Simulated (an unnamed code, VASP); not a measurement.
# SiO2: VASP beside the unnamed code

INCAR

```
SYSTEM = SiO2
  PREC = Accurate
  ENCUT = 600
  EDIFF = 1E-6
  ISMEAR = 0
  SIGMA = 0.02
  LREAL = .False.
  LASPH = .True.
  NELM = 120
  ALGO = Normal
  ISIF = 2
  LWAVE = .False.
  LCHARG = .False.
  GGA = PS
  NBANDS = 44
  GGA_COMPAT = .False.
```

Contents of KPOINTS:

```
Automatic mesh
0
Gamma
  6 4 6
  0 0 0
```

Contents of POSCAR:

```
SiO2
1.0
    5.0913586519      0.0000000000     -0.0005240428
    0.0000000000      8.4901685558      0.0000000000
   -2.5450832122      0.0000000000      4.3981518538
Si O
4 8
Direct
    0.6164030158      0.9384936922      0.3312077365
    0.3835969842      0.4384936922      0.6687922635
    0.2852561807      0.0640063717      0.6689037223
    0.7147438193      0.5640063717      0.3310962777
    0.9320207295      0.0287086860      0.4274539938
    0.0679792705      0.5287086860      0.5725460062
    0.3596538829      0.0012796728      0.0000788767
    0.4953637557      0.4737628427      0.4273061169
    0.3399997035      0.2512497347      0.6799688406
    0.6403461171      0.5012796728      0.9999211233
    0.5046362443      0.9737628427      0.5726938831
    0.6600002965      0.7512497347      0.3200311594
```

Input for the unnamed code:

```yaml
crystal:
  lattice:
    - [5.0913586519, 0.0, -0.0005240428]
    - [0.0, 8.4901685558, 0.0]
    - [-2.5450832122, 0.0, 4.3981518538]
  atoms:
    - { symbol: Si, position: [0.6164030158, 0.9384936922, 0.3312077365] }
    - { symbol: Si, position: [0.3835969842, 0.4384936922, 0.6687922635] }
    - { symbol: Si, position: [0.2852561807, 0.0640063717, 0.6689037223] }
    - { symbol: Si, position: [0.7147438193, 0.5640063717, 0.3310962777] }
    - { symbol: O, position: [0.9320207295, 0.028708686, 0.4274539938] }
    - { symbol: O, position: [0.0679792705, 0.528708686, 0.5725460062] }
    - { symbol: O, position: [0.3596538829, 0.0012796728, 7.88767e-05] }
    - { symbol: O, position: [0.4953637557, 0.4737628427, 0.4273061169] }
    - { symbol: O, position: [0.3399997035, 0.2512497347, 0.6799688406] }
    - { symbol: O, position: [0.6403461171, 0.5012796728, 0.9999211233] }
    - { symbol: O, position: [0.5046362443, 0.9737628427, 0.5726938831] }
    - { symbol: O, position: [0.6600002965, 0.7512497347, 0.3200311594] }
basis:
  ecutwfc: 420
kpoints:
  mp_grid: { grid: [6, 4, 6] }
  band_path: { path: [VBM, CBM], npoints: 2 }
hamiltonian:
  xc: pbesol
scf:
  occupations: { method: gaussian, width: 0.02 }
output:
  forces: true
  stress: true
  eigenvalues: true
checkpoint:
  read: start.run
  write: ck
  compress: false
  write_wavefunctions: false
  write_every: 100000
```

Alike in both runs: task single point; functional PBEsol; k mesh 6 × 4 × 6; occupations gaussian, width 0.02 eV; no spin polarisation.

|  | VASP | unnamed code |
| --- | --- | --- |
| version | VASP 6.6.1 | unnamed code |
| potentials or method | VASP PAW PBE potentials, release 64 (Si, O) | scalar-relativistic, plane waves, PAW |
| plane-wave cutoff (eV) | 600 | 420 |
| valence electrons in the cell | 64 | 64 |

```csv
,VASP,unnamed code,unnamed code less VASP
gap on the k mesh at the Fermi level (eV),5.52,5.52,-0.003
least direct gap on the mesh (eV),5.58,5.58,-0.003
pressure (GPa),-0.2,-0.4,-0.25
"traceless stress, the component that is largest in VASP (GPa)",0.43,0.41,-0.021
rms of the force components (eV/Å),0.008,0.001,-0.0071
```

VASP's potentials were made for PBE, not for PBEsol. Atom by atom the forces differ by 0.008 eV/Å (rms over components).

How long it took:

- unnamed code: 79 s of wall time on 2 threads of an AMD EPYC 7B13 (Zen 3), started by `dft run input.yaml --threads 2 --pin off --max-ram 5120MiB --backend cpu --events-out ev --progress --plain --runs-dir out`.

Each time is that of a single run on a shared host, so it is rough. A run may also have computed things that aren't shown. The unnamed code was a development build. These times show the scale of the cost.
